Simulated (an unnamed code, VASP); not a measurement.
**Sr in VASP and in the unnamed code**

INCAR

```
PREC = Accurate
ENCUT = 520
EDIFF = 1E-6
ISMEAR = 0
SIGMA = 0.15
LREAL = F
LASPH = T
NELM = 60
ALGO = Fast
ISIF = 2
LWAVE = F
LCHARG = T
GGA = PS
LELF = T
LVHAR = T
NBANDS = 11
```

The input KPOINTS:

```
regular mesh
0
Gamma
  16 16 16
```

Contents of POSCAR:

```
Sr
1.0
   -2.4582233065      2.4582233065      2.3598943743
    2.4582233065     -2.4582233065      2.3598943743
    2.4582233065      2.4582233065     -2.3598943743
Sr
1
Direct
    0.0000000000      0.0000000000      0.0000000000
```

Input for the unnamed code:

```yaml
crystal:
  lattice:
    - [-2.4582233065, 2.4582233065, 2.3598943743]
    - [2.4582233065, -2.4582233065, 2.3598943743]
    - [2.4582233065, 2.4582233065, -2.3598943743]
  atoms:
    - { symbol: Sr, position: [0.0, 0.0, 0.0] }
basis:
  ecutwfc: 420
kpoints:
  mp_grid: { grid: [16, 16, 16] }
hamiltonian:
  xc: pbesol
scf:
  occupations: { method: gaussian, width: 0.15 }
output:
  forces: true
  stress: true
  eigenvalues: true
  write_density: true
  write_potential: true
  elf: true
  volumetric_format: npy
```

Alike in both runs: task single point; functional PBEsol; k mesh 16 × 16 × 16; occupations gaussian, width 0.15 eV; no spin polarisation.

|  | VASP | unnamed code |
| --- | --- | --- |
| version | VASP 6.6.1 | unnamed code |
| potentials or method | VASP PAW PBE potentials, release 64 (Sr_sv) | scalar-relativistic, plane waves, PAW |
| plane-wave cutoff (eV) | 520 | 420 |
| valence electrons in the cell | 10 | 10 |

|  | VASP | unnamed code | unnamed code less VASP |
| --- | --- | --- | --- |
| gap on the k mesh at the Fermi level (eV) | none | none | - |
| pressure (GPa) | -1.1 | -1.1 | -0.01 |
| traceless stress, the component that is largest in VASP (GPa) | 0.05 | 0.05 | -0.003 |

VASP's potentials were made for PBE, not for PBEsol. A gap of «none» marks a metal or a gap that the smearing closes. The functional is the same, so the differences come from potentials, cutoffs and numerics.

Cost of the runs:

- unnamed code: 20 s of wall time on 1 thread of an Arm Neoverse N1, started by `dft run input.yaml --threads 1 --pin off --max-ram 2560MiB --backend cpu --events-out ev --progress --plain --runs-dir out`.

Each run was timed once on a shared host, so it is rough. A run may also have computed things that aren't shown. The unnamed code was a development build. These times show the scale of the cost.
